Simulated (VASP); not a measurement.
AlB17N17 (a cell with a defect): single point with PBE

AlB17N17 (a cell with a defect):

```
B N Al
1.0
     7.46503    0.00000    0.00000
    -3.73252    6.46491    0.00000
     0.00000    0.00000    6.49548
B N Al
17 17 1
Direct
  0.11527 0.21796 0.24197
  0.21415 0.12121 0.70840
  0.11483 0.55117 0.24867
  0.20710 0.45784 0.74712
  0.11556 0.88397 0.23821
  0.21225 0.78907 0.76725
  0.44828 0.21592 0.27237
  0.58284 0.14013 0.76877
  0.44784 0.55168 0.27167
  0.44837 0.88467 0.24895
  0.54299 0.79325 0.74644
  0.78177 0.21778 0.26582
  0.88579 0.11492 0.69103
  0.78360 0.55124 0.27263
  0.86026 0.41978 0.76718
  0.78158 0.88427 0.24226
  0.87981 0.78622 0.70807
  0.10761 0.23371 0.72112
  0.22806 0.10794 0.24035
  0.08782 0.56169 0.77805
  0.22723 0.43997 0.25017
  0.10337 0.89766 0.72421
  0.22611 0.77343 0.24437
  0.55908 0.10611 0.26508
  0.42409 0.57634 0.73818
  0.55929 0.44016 0.32402
  0.43960 0.91288 0.77807
  0.55957 0.77229 0.25032
  0.77958 0.22166 0.64985
  0.89285 0.10668 0.23874
  0.65410 0.34425 0.88276
  0.89337 0.44045 0.26449
  0.76701 0.89261 0.71965
  0.89162 0.77149 0.24079
  0.55862 0.43806 0.67699
```

* Program: VASP 6.6.1
* Task: single point
* Functional: PBE
* Potentials or basis: VASP PAW PBE potentials, release 64 (B, N, Al)
* Cutoff: 520 eV
* k mesh: 1 × 1 × 1
* Occupations: fermi-dirac, width 0.01 eV
* Spin: collinear spin
* Fixed moment: 1 μB

The pressure is 5.7 GPa. The largest force is 0.069 eV/Å. The net moment is 1.00 μB per cell. The site moments are B +0.00, +0.10, -0.00, +0.02 (each value once); N +0.03, -0.00, +0.00, +0.01, +0.08 (each value once); Al +0.05 μB and the valence electrons inside the program's atomic spheres are B 2.20, 1.99, 2.19, 2.18, 2.11, 2.14, 2.16, 2.17, 2.22, 1.97, 1.98 (each value once); N 4.02, 4.04, 3.97, 4.05, 4.01, 4.06, 4.03, 3.98, 4.00, 3.84 (each value once); Al 0.78.

Forces in eV/Å, atoms in the order of the input:
```
B   -0.003 -0.002 -0.002
B    0.014 -0.004 -0.002
B    0.000 -0.003 -0.003
B    0.005 -0.008  0.005
B   -0.002  0.001 -0.004
B   -0.006 -0.008  0.003
B    0.004  0.003  0.001
B   -0.050 -0.045 -0.005
B    0.000  0.002  0.001
B    0.003  0.002 -0.002
B    0.014 -0.001  0.000
B   -0.003  0.000  0.007
B    0.002 -0.002 -0.004
B    0.001 -0.001  0.000
B    0.013  0.034  0.001
B   -0.001  0.002 -0.004
B   -0.001 -0.038 -0.002
N    0.008  0.008 -0.008
N    0.001  0.000  0.002
N   -0.011  0.008  0.006
N    0.000  0.001 -0.001
N    0.010  0.008  0.001
N    0.000 -0.001  0.000
N   -0.001 -0.003 -0.005
N    0.002 -0.007 -0.001
N   -0.003 -0.002  0.007
N    0.000  0.010  0.005
N    0.000  0.001  0.000
N    0.010 -0.005 -0.050
N    0.002 -0.001 -0.002
N   -0.005  0.023  0.065
N    0.001  0.001  0.002
N   -0.004  0.000  0.000
N   -0.001  0.000  0.001
Al   0.000  0.028 -0.013
```

Stress tensor (GPa, compression positive):
```
 8.03 -4.75  0.30
-4.75  2.39 -0.16
 0.30 -0.16  6.79
```

It took 3.6 min on 1 thread of Intel Xeon 8481C, on a shared host, peak memory 0.48 GiB.

Caveat: the k points lie up to 0.97 Å⁻¹ apart, too coarse for converged energies, forces and pressures; the total moment is fixed, so each spin has its own Fermi level and the state may be an excited one.
